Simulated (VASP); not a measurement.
Runs of VASP 6.6.1 on Cu. The structure is that of space group I4_1/amd (No. 141), or close to it. The cells are those of the table. 

```tsv
task	cell	cutoff (eV)	gap on the mesh (eV)	pressure (GPa)
relaxation of cell and atoms	relaxed to 260 GPa from a = 2.840 Å, angles 97.5, 97.5, 137.5°, 2 atoms	600	none	260.0
relaxation of cell and atoms	relaxed to 260 GPa from a = 2.894 Å, angles 97.2, 97.2, 138.7°, 2 atoms	600	none	260.0
single point	a = 2.895 Å, angles 97.2, 97.2, 138.7°, 2 atoms	520	none	261.2
single point	a = 2.894 Å, angles 97.2, 97.2, 138.7°, 2 atoms	520	none	(a)
```

Alike in all rows: level PBE; potentials or basis VASP PAW PBE potentials, release 64 (Cu); no spin polarisation; k mesh 21 × 21 × 21; smearing fermi-dirac 0.1 eV.

Q: Fill in the values left out.

A: (a) 261.6.

Caveats: the cell is relaxed towards a set pressure, so the run minimises the enthalpy, not the energy (at least some runs); the cell stands under pressure (at least some runs).

A gap of «none» marks levels without a gap at the run's occupations.

Wall-clock times with 2 atoms in the input: PBE single point (2 runs), 62 to 71 s each; PBE cell relaxation (2 runs), 4.6 to 5.9 min each. They ran on one MPI rank of Intel Xeon 6975P-C (Granite Rapids) or Intel Xeon Platinum 8488C (Sapphire Rapids). This isn't a like-for-like benchmark. The hosts were shared with other jobs.
